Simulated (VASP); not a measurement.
# GaN (P1) in VASP: single point with PBE

Aim: the single point of GaN with PBE.

Everything below comes from runs of VASP 6.6.1. Logs are shortened: lines on timing, memory, paths and dates and some standing lists are left out, and cuts for length are marked.

### Step 1. The cell of the first run

The typed cell holds 8 atoms: a = 4.648 Å, b = 4.551 Å, c = 4.677 Å, α = 91.14°, β = 89.35°, γ = 92.32°.

### Step 2. Single point, PBE (atoms moved at random and the cell strained at random)

INCAR reads:

```
SYSTEM = GaN
  PREC = Accurate
  ENCUT = 520
  EDIFF = 1E-7
  ISMEAR = 0
  SIGMA = 0.05
  LREAL = .FALSE.
  LASPH = .TRUE.
  NELM = 60
  ALGO = Normal
  ISIF = 2
  LWAVE = .FALSE.
  LCHARG = .FALSE.
  GGA = PE
  NBANDS = 46
```

KPOINTS reads:

```
regular mesh
0
G
  6 6 6
  0 0 0
```

POSCAR reads:

```
GaN
1.0
    4.6468704961      0.0930015904     -0.0258510721
   -0.0930015904     -4.5503054735      0.0458267243
    0.0258510721      0.0458267243     -4.6762299854
Ga N
4 4
Direct
   -0.0521239554      0.5307159750      0.4973089539
    0.5596683107      0.0097361648      0.5453224158
    0.4571066090      0.5055824467     -0.0444963015
   -0.0238691792     -0.0053560209      0.0483976167
    0.7875782687      0.7136970838      0.7596455294
    0.2597864051      0.1886260462      0.6965970302
    0.2489837216      0.7781067206      0.2782892326
    0.7628698195      0.2788915838      0.2189355229
```

Potentials or basis: VASP PAW PBE potentials, release 64 (Ga_d, N).

Run with:

```bash
$ cat potpaw_PBE.64/Ga_d/POTCAR potpaw_PBE.64/N/POTCAR > POTCAR
$ mpirun -np 1 vasp_std > vasp.out
```

OUTCAR:

```text
SYSTEM = GaN
   PREC = Accurate
   ENCUT = 520
   EDIFF = 1E-7
   ISMEAR = 0
   LREAL = .FALSE.
   LASPH = .TRUE.
   NELM = 60
   ISIF = 2
   GGA = PE

 ion  position               nearest neighbor table
   1  0.948  0.531  0.497-   5 1.66   8 1.91   7 2.04   2 2.89
   2  0.560  0.010  0.545-   6 1.78   5 2.03   7 2.15   8 2.16   1 2.89
   3  0.457  0.506  0.956-   5 2.00   6 2.06   7 2.18   8 2.19
   4  0.976  0.995  0.048-   8 1.83   7 1.98   5 2.02   6 2.27
   5  0.788  0.714  0.760-   1 1.66   3 2.00   4 2.02   2 2.03
   6  0.260  0.189  0.697-   2 1.78   3 2.06   4 2.27
   7  0.249  0.778  0.278-   4 1.98   1 2.04   2 2.15   3 2.18
   8  0.763  0.279  0.219-   4 1.83   1 1.91   2 2.16   3 2.19

  LATTYP: Found a triclinic cell.
 ALAT       =     4.5514864920
 B/A-ratio  =     1.4000389883
 C/A-ratio  =     1.0274722310
 COS(alpha) =     0.0060386507
 COS(beta)  =     0.0199775990
 COS(gamma) =     0.6847333842

  Lattice vectors:

 A1 = (  -0.0930015904,  -4.5503054735,   0.0458267243)
 A2 = (   4.5538689057,  -4.4573038831,   0.0199756522)
 A3 = (  -0.0258510721,  -0.0458267243,   4.6762299854)

Analysis of symmetry for initial positions (statically):
=====================================================================
 Subroutine PRICEL returns:
 Original cell was already a primitive cell.

 Routine SETGRP: Setting up the symmetry group for a
 triclinic supercell.

 Subroutine GETGRP returns: Found  1 space group operations
 (whereof  1 operations were pure point group operations)
 out of a pool of  2 trial point group operations.

The static configuration has the point symmetry C_1 .

Analysis of symmetry for dynamics (positions and initial velocities):
=====================================================================
 Subroutine PRICEL returns:
 Original cell was already a primitive cell.

 Routine SETGRP: Setting up the symmetry group for a
 triclinic supercell.

 Subroutine GETGRP returns: Found  1 space group operations
 (whereof  1 operations were pure point group operations)
 out of a pool of  2 trial point group operations.

The dynamic configuration has the point symmetry C_1 .

 Subroutine INISYM returns: Found  1 space group operations
 (whereof  1 operations are pure point group operations),
 and found     1 'primitive' translations

----------------------------------------------------------------------------------------

                                     Primitive cell

[... 108 lines left out ...]
   ISIF   =      2    stress and relaxation
   ISYM   =      2    0-nonsym 1-usesym 2-fastsym
   POTIM  = 0.5000    time-step for ionic-motion
   TEBEG  =    0.0;   TEEND  =   0.0 temperature during run
   PSTRESS=    0.0 pullay stress
   NELECT =      72.0000    total number of electrons
   NUPDOWN=      -1.0000    fix difference up-down
   EMIN   =  10.00;   EMAX   =-10.00  energy-range for DOS
   EFERMI =   0.00;   METHOD = LEGACY
   ISMEAR =     0;   SIGMA  =   0.05  broadening in eV -4-tet -1-fermi 0-gaus
   EFERMI_NEDOS =   21; number of points for ismear=-14 and -15
   IALGO  =     38    algorithm
   IMIX   =      4    mixing-type and parameters
     AMIX     =   0.40;   BMIX     =  1.00
     AMIX_MAG =   1.60;   BMIX_MAG =  1.00
  volume/ion in A,a.u.               =      12.35        83.36
  Fermi-wavevector in a.u.,A,eV,Ry     =   1.473096  2.783747 29.524795  2.170011
  Thomas-Fermi vector in A             =   2.588030
   LORBIT       =      0    0 simple, 1 ext, 2 COOP (PROOUT), +10 PAW based schemes
   GGA     = PE    functional components
   LHFCALC =     F    Hartree Fock is set to
   AEXX    =    0.0000 exact exchange contribution
   IVDW    =     0    specifies the selected vdW correction
   LEPSILON=     F    determine dielectric tensor
   LRPA    =     F    only Hartree local field effects (RPA)
 non-spin polarized calculation
 Gauss-broadening in eV      SIGMA  =   0.05
  energy-cutoff  :      520.00
  volume of cell :       98.82
 maximum number of plane-waves:      2679
 NGX is ok and might be reduce to    36
   NGX = 17   NGY = 17   NGZ = 17

 number of electron      71.9999995 magnetization

 Free energy of the ion-electron system (eV)
  ---------------------------------------------------
  ext. energy  EPLUGINS =         0.00000000
  ---------------------------------------------------
  free energy    TOTEN  =       -44.62535935 eV

  energy without entropy =      -44.62535935  energy(sigma->0) =      -44.62535935

 E-fermi :   5.0906     XC(G=0): -11.2993

 val. band max:        4.8787199754   @ k =   0.0000   0.0000   0.0000
 cond. band min:       5.3218937771   @ k =   0.0000   0.0000   0.0000
 fundamental gap:      0.4431738018
 Fermi energy:         5.0905812883

 k-point     1 :       0.0000    0.0000    0.0000
  band No.  band energies     occupation
      1     -11.8677      2.00000
      2     -10.5564      2.00000
      3     -10.2223      2.00000
      4      -9.8512      2.00000
      5      -9.2340      2.00000
      6      -9.1960      2.00000
[... 1165 lines left out ...]
     45      13.1099      0.00000
     46      13.6194      0.00000

 [... further k-points ...]

------------------------ aborting loop because EDIFF is reached ----------------------------------------

  FORCE on cell =-STRESS in cart. coord.  units (eV):
  Direction    XX          YY          ZZ          XY          YZ          ZX
  --------------------------------------------------------------------------------------
  -------------------------------------------------------------------------------------
  Total       -0.7252855      2.2535590      0.8961951      2.3452325      5.5704073      5.9244993
  in kB      -11.7585984     36.5355370     14.5294488     38.0217819     90.3095163     96.0501869
  external PRESSURE =      13.1021291 kB  Pullay stress =       0.0000000 kB

 VOLUME and BASIS-vectors are now :
 -----------------------------------------------------------------------------
  energy-cutoff  :      520.00
  volume of cell :       98.82
      direct lattice vectors                 reciprocal lattice vectors
     4.646870496  0.093001590 -0.025851072     0.215292811 -0.004388717  0.001147170
    -0.093001590 -4.550305473  0.045826724     0.004388717 -0.219876621 -0.002130514
     0.025851072  0.045826724 -4.676229985    -0.001147170 -0.002130514 -0.213874701

 POSITION                                       TOTAL-FORCE (eV/Angst)
 -----------------------------------------------------------------------------------
      4.36816     -2.30398     -2.32571         5.681359      3.611554      4.916577
      2.61390      0.03274     -2.56407        -0.362490      1.049829      2.886124
      2.10180     -2.21426     -4.45680        -0.426737      0.805681     -1.650634
      4.44470     -4.43293     -0.20597         2.945529      0.544093      1.715511
      3.61304     -3.13948     -3.53993        -4.197382     -4.252625     -4.507672
      1.20766     -0.80222     -3.25552        -2.254483     -3.344378     -3.443642
      1.09182     -3.50471     -1.27212         0.486715      1.454702      1.309174
      3.52468     -1.18806     -1.03073        -1.872511      0.131144     -1.225439
 -----------------------------------------------------------------------------------
    total drift:                                0.000436      0.000520      0.001115

  FREE ENERGIE OF THE ION-ELECTRON SYSTEM (eV)
  ---------------------------------------------------
  free  energy   TOTEN  =       -44.6253593474 eV

  energy  without entropy=      -44.6253593474  energy(sigma->0) =      -44.62535935
```

It took 17 min on 1 thread of AMD EPYC 7R13, shared host; peak memory 0.43 GiB.

What came out:

```
Free energy            : -44.6254 eV
Pressure               : 1.3 GPa
Largest force          : 8.336 eV/Å
Band gap on the k mesh : 0.44 eV
```

Forces on the atoms (eV/Å):
```
Ga   5.681  3.612  4.917
Ga  -0.362  1.050  2.886
Ga  -0.427  0.806 -1.651
Ga   2.946  0.544  1.716
N   -4.197 -4.253 -4.508
N   -2.254 -3.344 -3.444
N    0.487  1.455  1.309
N   -1.873  0.131 -1.225
```

Caveat: the cell differs from its parent crystal (atoms moved at random and the cell strained at random); forces of over 1 eV/Å act on the atoms, so gaps and moduli don't describe the material at rest.
